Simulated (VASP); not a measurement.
**ZrTeSe: single point with PBE+D3(BJ)**

System: ZrTeSe, a slab with vacuum.

```
CELL_PARAMETERS angstrom
3.76656 0.00000 0.00000
-1.88328 3.26194 0.00000
0.00000 0.00000 24.59746
ATOMIC_POSITIONS crystal
Zr 0.00000 0.00000 0.26322
Zr 0.83333 0.00000 0.55263
Se 0.33333 0.66667 0.32722
Se 0.50000 0.33333 0.61663
Te 0.33333 0.66667 0.18295
Te 0.50000 0.33333 0.47235
```

This cell differs from its parent crystal: layers slid over each other.

```json
{
  "Program": "VASP 6.6.1",
  "Task": "single point",
  "Functional": "PBE",
  "Dispersion": "D3(BJ)",
  "Potentials or basis": "VASP PAW PBE potentials, release 64 (Zr_sv, Se, Te)",
  "Cutoff": "400 eV",
  "k mesh": "9 × 9 × 1",
  "Occupations": "gaussian, width 0.05 eV",
  "Spin": "no spin polarisation"
}
```

| Quantity | Value |
| --- | --- |
| Largest force | 0.104 eV/Å |
| Band gap on the k mesh | 0.13 eV (least direct gap 0.44 eV) |
| Dispersion energy per atom | -0.351 eV |

Forces in eV/Å, atoms in the order of the input:
```
Zr  -0.008  0.001  0.042
Zr   0.009 -0.002 -0.063
Se  -0.027  0.014  0.099
Se  -0.004  0.002  0.021
Te   0.009 -0.004 -0.006
Te   0.021 -0.011 -0.094
```

Levels at points of the mesh, in eV from the valence-band top:
```csv
k point,band 20,band 21,band 22,band 23,band 24,band 25,band 26,band 27,band 28,band 29
"(0.00, 0.00, 0.00)",-0.72,-0.20,-0.20,0.00,0.00,1.25,1.66,2.96,2.96,3.12
```

Run time: 22 min on 1 thread of Oxide Virtual Turin-like Processor, on a shared host, peak memory 0.49 GiB.

Caveat: the cell differs from its parent crystal (layers slid over each other); semilocal functionals underestimate gaps, and a narrow one can read as zero; spin-orbit coupling is left out, which moves the levels of the heavy elements.
